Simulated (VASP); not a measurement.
# C (P6_3/mmc) in VASP: single point with r2SCAN

Aim: the single point of C with r2SCAN.

Everything below comes from runs of VASP 6.6.1. Logs are shortened: lines on timing, memory, paths and dates and some standing lists are left out, and cuts for length are marked.

### 1 The cell of the first run

It takes space group P6_3/mmc (No. 194, hexagonal). Conventional cell: a = 2.503 Å, b = 2.503 Å, c = 4.127 Å, α = 90.00°, β = 90.00°, γ = 120.00°. C (site symmetry 3m) has 4 C at 1.54 to 1.55 Å within 2.0 Å.

### 2 Single point, r2SCAN (uniaxial z strain -1.0%)

POSCAR

```
C
1.0
    2.5031953718      0.0000000000      0.0000000000
   -1.2515976859      2.1678307826      0.0000000000
    0.0000000000      0.0000000000      4.1271805992
C
4
Direct
    0.3333333333      0.6666666667      0.0002398775
    0.6666666667      0.3333333333      0.5002398775
    0.3333333333      0.6666666667      0.3747601225
    0.6666666667      0.3333333333      0.8747601225
```

INCAR.step1

```
ALGO     = Normal         # electronic algorithm
EDIFF    = 1E-5           # SCF threshold, eV
ENCUT    = 1430           # plane-wave cutoff, eV
GGA      = PE             # functional
GGA_COMPAT= False        
ISMEAR   = 0              # smearing method
LASPH    = True           # aspherical terms in the spheres
LCHARG   = False          # write CHGCAR
LREAL    = False          # projectors in reciprocal space
LWAVE    = True           # write WAVECAR
NBANDS   = 16             # bands
NELM     = 120            # most SCF steps
PREC     = Accurate       # precision mode
SIGMA    = 0.01           # smearing width, eV
```

INCAR.step2

```
ALGO     = Normal         # electronic algorithm
EDIFF    = 1E-6           # SCF threshold, eV
ENCUT    = 1430           # plane-wave cutoff, eV
GGA_COMPAT= False        
ISIF     = 2              # what is computed and relaxed
ISMEAR   = 0              # smearing method
ISTART   = 1            
LASPH    = True           # aspherical terms in the spheres
LCHARG   = True           # write CHGCAR
LELF     = True           # ELF
LMIXTAU  = True         
LREAL    = False          # projectors in reciprocal space
LVHAR    = True         
LWAVE    = False          # write WAVECAR
METAGGA  = R2SCAN         # meta-GGA
NBANDS   = 16             # bands
NELM     = 120            # most SCF steps
PREC     = Accurate       # precision mode
SIGMA    = 0.01           # smearing width, eV
```

KPOINTS

```
k-points
0
Gamma
  12 12 6
```

Potentials or basis: VASP PAW PBE potentials, release 64 (C_h).

On the command line:

```console
$ cat potpaw_PBE.64/C_h/POTCAR > POTCAR
$ cp INCAR.step1 INCAR
$ mpirun -np 1 vasp_std > vasp.out
$ cp INCAR.step2 INCAR
$ mpirun -np 1 vasp_std > vasp.out
```

OUTCAR:

```text
EDIFF = 1E-6
   ENCUT = 1430
   ISIF = 2
   ISMEAR = 0
   ISTART = 1
   LASPH = True
   LREAL = False
   METAGGA = R2SCAN
   NELM = 120
   PREC = Accurate

 ion  position               nearest neighbor table
   1  0.333  0.667  0.000-
   2  0.667  0.333  0.500-
   3  0.333  0.667  0.375-
   4  0.667  0.333  0.875-

  LATTYP: Found a hexagonal cell.
 ALAT       =     2.5031953718
 C/A-ratio  =     1.6487648730

  Lattice vectors:

 A1 = (   2.5031953718,   0.0000000000,   0.0000000000)
 A2 = (  -1.2515976859,   2.1678307826,   0.0000000000)
 A3 = (   0.0000000000,   0.0000000000,   4.1271805992)

Analysis of symmetry for initial positions (statically):
=====================================================================
 Subroutine PRICEL returns:
 Original cell was already a primitive cell.

 Routine SETGRP: Setting up the symmetry group for a
 hexagonal supercell.

 Subroutine GETGRP returns: Found 24 space group operations
 (whereof  6 operations were pure point group operations)
 out of a pool of 24 trial point group operations.

The static configuration has the point symmetry C_3v.
 The point group associated with its full space group is D_6h.

Analysis of symmetry for dynamics (positions and initial velocities):
=====================================================================
 Subroutine PRICEL returns:
 Original cell was already a primitive cell.

 Routine SETGRP: Setting up the symmetry group for a
 hexagonal supercell.

 Subroutine GETGRP returns: Found 24 space group operations
 (whereof  6 operations were pure point group operations)
 out of a pool of 24 trial point group operations.

The dynamic configuration has the point symmetry C_3v.
 The point group associated with its full space group is D_6h.

 Subroutine INISYM returns: Found 24 space group operations
 (whereof  6 operations are pure point group operations),
 and found     1 'primitive' translations

----------------------------------------------------------------------------------------

                                     Primitive cell

  volume of cell :      22.3962

  direct lattice vectors                    reciprocal lattice vectors
     2.503195372  0.000000000  0.000000000     0.399489393  0.230645309  0.000000000
    -1.251597686  2.167830783  0.000000000     0.000000000  0.461290617  0.000000000
     0.000000000  0.000000000  4.127180599     0.000000000  0.000000000  0.242296157

  length of vectors
     2.503195372  2.503195372  4.127180599     0.461290617  0.461290617  0.242296157

  position of ions in fractional coordinates (direct lattice)
     0.333333333  0.666666667  0.000239878
     0.666666667  0.333333333  0.500239878
     0.333333333  0.666666667  0.374760122
     0.666666667  0.333333333  0.874760122

  ion indices of the primitive-cell ions
   primitive index   ion index
                 1           1
                 2           2
                 3           3
                 4           4

----------------------------------------------------------------------------------------

 KPOINTS: k-points

Automatic generation of k-mesh.
 Grid dimensions read from file:
 generate k-points for:   12   12    6

 Generating k-lattice:

  Cartesian coordinates                     Fractional coordinates (reciprocal lattice)
     0.033290783  0.019220442  0.000000000     0.083333333  0.000000000  0.000000000
     0.000000000  0.038440885  0.000000000     0.000000000  0.083333333  0.000000000
     0.000000000  0.000000000  0.040382693     0.000000000  0.000000000  0.166666667

  Length of vectors
     0.038440885  0.038440885  0.040382693

  Shift w.r.t. Gamma in fractional coordinates (k-lattice)
     0.000000000  0.000000000  0.000000000

 Subroutine IBZKPT returns following result:
 ===========================================

 Found     76 irreducible k-points:

 Following reciprocal coordinates:
            Coordinates               Weight
  0.000000  0.000000  0.000000      1.000000
  0.083333  0.000000  0.000000      6.000000
  0.166667  0.000000  0.000000      6.000000
  0.250000  0.000000  0.000000      6.000000
  0.333333  0.000000  0.000000      6.000000
  0.416667  0.000000  0.000000      6.000000
[... 16 lines left out ...]
  0.250000  0.000000  0.166667     12.000000
  0.333333  0.000000  0.166667     12.000000
 [... further k-points ...]
   k-points           NKPTS =     76   k-points in BZ     NKDIM =     76   number of bands    NBANDS=     16
   number of dos      NEDOS =    301   number of ions     NIONS =      4
   total plane-waves  NPLWV =  55296
   dimension x,y,z NGX =    32 NGY =   32 NGZ =   54
   dimension x,y,z NGXF=    64 NGYF=   64 NGZF=  108
   ions per type =               4
   NGX,Y,Z   is equivalent  to a cutoff of  21.25, 21.25, 21.75 a.u.
   NGXF,Y,Z  is equivalent  to a cutoff of  42.50, 42.50, 43.50 a.u.
 SYSTEM =  unknown system
   PREC   = accura    normal or accurate (medium, high low for compatibility)
   ISTART =      1    job   : 0-new  1-cont  2-samecut
   ICHARG =      0    charge: 1-file 2-atom 10-const
   ISPIN  =      1    spin polarized calculation?
   LNONCOLLINEAR =      F non collinear calculations
   LSORBIT =      F    spin-orbit coupling
   LASPH  =      T    aspherical Exc in radial PAW
   ENCUT  = 1430.0 eV 105.10 Ry   10.25 a.u.   7.72  7.72 12.73*2*pi/ulx,y,z
   NELM   =    120;   NELMIN=  2; NELMDL=  0     # of ELM steps
   EDIFF  = 0.1E-05   stopping-criterion for ELM
   LREAL  =      F    real-space projection
   EDIFFG = 0.1E-04   stopping-criterion for IOM
   NSW    =      0    number of steps for IOM
   IBRION =     -1    ionic relax: 0-MD 1-quasi-New 2-CG
   NFREE  =      0    steps in history (QN), initial steepest desc. (CG)
   ISIF   =      2    stress and relaxation
   ISYM   =      2    0-nonsym 1-usesym 2-fastsym
   POTIM  = 0.5000    time-step for ionic-motion
   TEBEG  =    0.0;   TEEND  =   0.0 temperature during run
   PSTRESS=    0.0 pullay stress
   NELECT =      16.0000    total number of electrons
   NUPDOWN=      -1.0000    fix difference up-down
   EMIN   =  10.00;   EMAX   =-10.00  energy-range for DOS
   EFERMI =   0.00;   METHOD = LEGACY
   ISMEAR =     0;   SIGMA  =   0.01  broadening in eV -4-tet -1-fermi 0-gaus
   EFERMI_NEDOS =   21; number of points for ismear=-14 and -15
   IALGO  =     38    algorithm
   IMIX   =      4    mixing-type and parameters
     AMIX     =   0.40;   BMIX     =  1.00
     AMIX_MAG =   1.60;   BMIX_MAG =  1.00
  volume/ion in A,a.u.               =       5.60        37.78
  Fermi-wavevector in a.u.,A,eV,Ry     =   1.463492  2.765598 29.141070  2.141808
  Thomas-Fermi vector in A             =   2.579580
   LORBIT       =      0    0 simple, 1 ext, 2 COOP (PROOUT), +10 PAW based schemes
   METAGGA = R2SCAN    functional components
   LHFCALC =     F    Hartree Fock is set to
   AEXX    =    0.0000 exact exchange contribution
   IVDW    =     0    specifies the selected vdW correction
   LEPSILON=     F    determine dielectric tensor
   LRPA    =     F    only Hartree local field effects (RPA)
 non-spin polarized calculation
 Gauss-broadening in eV      SIGMA  =   0.01
  energy-cutoff  :     1430.00
  volume of cell :       22.40
 maximum number of plane-waves:      2779
 NGX is ok and might be reduce to    32

 number of electron      16.0000000 magnetization

 Free energy of the ion-electron system (eV)
  ---------------------------------------------------
  ext. energy  EPLUGINS =         0.00000000
  ---------------------------------------------------
  free energy    TOTEN  =       -39.32487723 eV

  energy without entropy =      -39.32487723  energy(sigma->0) =      -39.32487723

 E-fermi :  11.5193     XC(G=0): -14.3330

 val. band max:       11.4345917653   @ k =   0.0000   0.0000   0.0000
 cond. band min:      14.9963215327   @ k =   0.3333   0.3333   0.0000
 fundamental gap:      3.5617297674
 Fermi energy:        11.5193228974

 k-point     1 :       0.0000    0.0000    0.0000
  band No.  band energies     occupation
      1     -11.7579      2.00000
      2      -5.8073      2.00000
      3      -3.0881      2.00000
      4       8.0161      2.00000
      5       8.0161      2.00000
      6      10.9127      2.00000
[... 8 lines left out ...]
     15      26.3406      0.00000
     16      30.0980      0.00000

 k-point     2 :       0.0833    0.0000    0.0000
  band No.  band energies     occupation
      1     -11.5774      2.00000
      2      -5.6428      2.00000
      3      -2.9235      2.00000
      4       7.1012      2.00000
      5       7.6416      2.00000
      6      10.6252      2.00000
[... 8 lines left out ...]
     15      26.5702      0.00000
     16      29.4921      0.00000

 k-point     3 :       0.1667    0.0000    0.0000
  band No.  band energies     occupation
      1     -11.0379      2.00000
      2      -5.1512      2.00000
      3      -2.4441      2.00000
      4       4.9742      2.00000
      5       6.7879      2.00000
      6       8.8213      2.00000
[... 8 lines left out ...]
     15      27.2844      0.00000
     16      27.3648      0.00000

 k-point     4 :       0.2500    0.0000    0.0000
  band No.  band energies     occupation
      1     -10.1475      2.00000
      2      -4.3382      2.00000
      3      -1.7209      2.00000
      4       2.4919      2.00000
      5       5.8637      2.00000
      6       6.5955      2.00000
[... 8 lines left out ...]
     15      26.9173      0.00000
     16      28.1008      0.00000
[... 324 lines left out ...]
 k-point    22 :       0.1667    0.0000    0.1667
  band No.  band energies     occupation
      1     -10.8385      2.00000
      2      -6.3062      2.00000
      3      -0.9726      2.00000
      4       5.1521      2.00000
      5       6.9568      2.00000
      6       8.2011      2.00000
[... 8 lines left out ...]
     15      27.1035      0.00000
     16      27.8090      0.00000

 k-point    23 :       0.2500    0.0000    0.1667
  band No.  band energies     occupation
      1      -9.9496      2.00000
      2      -5.4706      2.00000
      3      -0.3377      2.00000
      4       2.7197      2.00000
      5       5.9592      2.00000
      6       6.0364      2.00000
[... 8 lines left out ...]
     15      26.3574      0.00000
     16      27.9136      0.00000

 k-point    24 :       0.3333    0.0000    0.1667
  band No.  band energies     occupation
      1      -8.7308      2.00000
      2      -4.3369      2.00000
      3      -0.5766      2.00000
      4       1.3835      2.00000
      5       3.6524      2.00000
      6       5.2794      2.00000
[... 8 lines left out ...]
     15      26.9558      0.00000
     16      29.4287      0.00000

 [... further k-points ...]

------------------------ aborting loop because EDIFF is reached ----------------------------------------

  FORCE on cell =-STRESS in cart. coord.  units (eV):
  Direction    XX          YY          ZZ          XY          YZ          ZX
  --------------------------------------------------------------------------------------
  -------------------------------------------------------------------------------------
  Total       -0.0759501     -0.0759501      1.8801506      0.0000000     -0.0000000      0.0000000
  in kB       -5.4333171     -5.4333171    134.5022741      0.0000000     -0.0000000      0.0000000
  external PRESSURE =      41.2118800 kB  Pullay stress =       0.0000000 kB

 VOLUME and BASIS-vectors are now :
 -----------------------------------------------------------------------------
  energy-cutoff  :     1430.00
  volume of cell :       22.40
      direct lattice vectors                 reciprocal lattice vectors
     2.503195372  0.000000000  0.000000000     0.399489393  0.230645309  0.000000000
    -1.251597686  2.167830783  0.000000000     0.000000000  0.461290617  0.000000000
     0.000000000  0.000000000  4.127180599     0.000000000  0.000000000  0.242296157

 POSITION                                       TOTAL-FORCE (eV/Angst)
 -----------------------------------------------------------------------------------
     -0.00000      1.44522      0.00099         0.000000      0.000000      0.000959
      1.25160      0.72261      2.06458         0.000000     -0.000000      0.000959
     -0.00000      1.44522      1.54670        -0.000000     -0.000000     -0.000959
      1.25160      0.72261      3.61029        -0.000000      0.000000     -0.000959
 -----------------------------------------------------------------------------------
    total drift:                               -0.000000      0.000000     -0.000191

  FREE ENERGIE OF THE ION-ELECTRON SYSTEM (eV)
  ---------------------------------------------------
  free  energy   TOTEN  =       -39.3248772271 eV

  energy  without entropy=      -39.3248772271  energy(sigma->0) =      -39.32487723
```

Run time: 2.9 min. Hardware: 1 thread of Intel Xeon Platinum 8488C (Sapphire Rapids), shared host; peak memory 0.27 GiB.

Results:

```
Free energy            : -39.3249 eV
Pressure               : 4.1 GPa
Band gap on the k mesh : 3.56 eV (least direct gap 5.12 eV)
```

Stress tensor (GPa, compression positive):
```
-0.54  0.00  0.00
 0.00 -0.54  0.00
 0.00  0.00 13.45
```

Caveat: the cell differs from its parent crystal (uniaxial z strain -1.0%); the stress differs along the axes, from -1 to 13 GPa; the PAW data sets were made with another functional, which shifts forces and pressure a little. A k mesh can miss the band edges.
